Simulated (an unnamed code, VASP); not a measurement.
Al3Cu in VASP and in the unnamed code

File INCAR:

```
SYSTEM = Al3Cu
ALGO = Normal
EDIFF = 1E-6
ENCUT = 520
GGA = CA
ISIF = 2
ISMEAR = -1
LASPH = .True.
LCHARG = .False.
LREAL = .False.
LWAVE = .False.
NBANDS = 18
NELM = 100
PREC = Accurate
SIGMA = 0.1
```

The input KPOINTS:

```
k-points
0
Gamma
  6 6 2
  0 0 0
```

File POSCAR:

```
Al3Cu
1.0
    2.8297700000     -0.0172600000     -0.0083500000
   -0.0172600000      2.8114300000     -0.0392100000
   -0.0225700000     -0.1060300000      7.4778700000
Al Cu
3 1
Direct
    0.9728900000      0.0030600000      0.4956600000
    0.4552136087      0.4812387397      0.2103616243
    0.4852600000      0.4662400000      0.7828800000
    0.9996200000      0.9721600000      0.9988500000
```

Input for the unnamed code:

```yaml
crystal:
  lattice:
    - [2.82977, -0.01726, -0.00835]
    - [-0.01726, 2.81143, -0.03921]
    - [-0.02257, -0.10603, 7.47787]
  atoms:
    - { symbol: Al, position: [0.97289, 0.00306, 0.49566] }
    - { symbol: Al, position: [0.455213608706028, 0.48123873971999215, 0.21036162430172176] }
    - { symbol: Al, position: [0.48526, 0.46624, 0.78288] }
    - { symbol: Cu, position: [0.99962, 0.97216, 0.99885] }
basis:
  ecutwfc: 540.0
  xc_grid: 2
kpoints:
  mp_grid:
    grid: [6, 6, 2]
hamiltonian:
  xc: lda
scf:
  convergence:
    dr2_threshold: 1.0e-09
  occupations:
    method: fermi_dirac
    width: 0.1
output:
  forces: true
  stress: true
```

Alike in both runs: task single point; functional LDA; k mesh 6 × 6 × 2; occupations fermi-dirac, width 0.1 eV; no spin polarisation.

```csv
,VASP,unnamed code
version,VASP 6.6.1,unnamed code
potentials or method,"VASP PAW LDA potentials, release 64 (Al, Cu), cutoff 520 eV","plane waves, PAW"
valence electrons in the cell,20,28
```

|  | VASP | unnamed code | unnamed code less VASP |
| --- | --- | --- | --- |
| pressure (GPa) | -3.1 | -3.4 | -0.32 |
| traceless stress, the component that is largest in VASP (GPa) | 1.10 | 1.10 | +0.005 |
| rms of the force components (eV/Å) | 0.208 | 0.200 | -0.0076 |

LDA's correlation is that of Perdew and Zunger in VASP and of Perdew and Wang (1992) in the unnamed code. Atom by atom the forces differ by 0.010 eV/Å (rms over components). VASP's potentials hold 20 valence electrons a cell and the unnamed code's 28, so a difference there can come from the potentials and not from the codes. The unnamed code's warnings: stress scf threshold loose.

The k mesh is coarse, so the values compare programs but aren't converged.
